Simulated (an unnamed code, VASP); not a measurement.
## Two plane-wave programs on Tl

```
CELL_PARAMETERS angstrom
0.00000 2.02722 2.02722
2.02722 0.00000 2.02722
2.02722 2.02722 0.00000
ATOMIC_POSITIONS crystal
Tl 0.00000 0.00000 0.00000
```

Alike in both runs: task relaxation of cell and atoms; functional PBEsol; k mesh 8 × 8 × 8; occupations gaussian, width 0.1 eV; no spin polarisation.

```csv
,VASP,unnamed code
version,VASP 6.6.1,unnamed code
potentials or method,"VASP PAW PBE potentials, release 64 (Tl_d), cutoff 500 eV","scalar-relativistic, plane waves, PAW"
valence electrons in the cell,13,13
```

```tsv
	VASP	unnamed code	unnamed code less VASP
gap on the k mesh at the Fermi level, each at its own relaxed structure (eV)	none	none	-
relaxed volume (Å³/atom)	28.07	28.35	+0.282
relaxed cell length with the largest relative difference (Å)	3.411	3.423	+0.0114
```

VASP's potentials were made for PBE, not for PBEsol. A gap of «none» marks a metal or a gap that the smearing closes.

Neither program's run includes spin-orbit coupling. Noted on VASP's run: the volume moved by over 15 %.

How long it took:

- unnamed code: 7.7 s of wall time on 1 thread of a virtual AMD Turin (Zen 5), started by `dft run input.yaml --threads 1 --pin off --max-ram 2560MiB --backend cpu --events-out ev --progress --plain --runs-dir out`.

Each time is that of a single run on a shared host, so it is rough. The unnamed code's time covers its whole relaxation, of 10 steps. The unnamed code was a development build. These times show the scale of the cost.
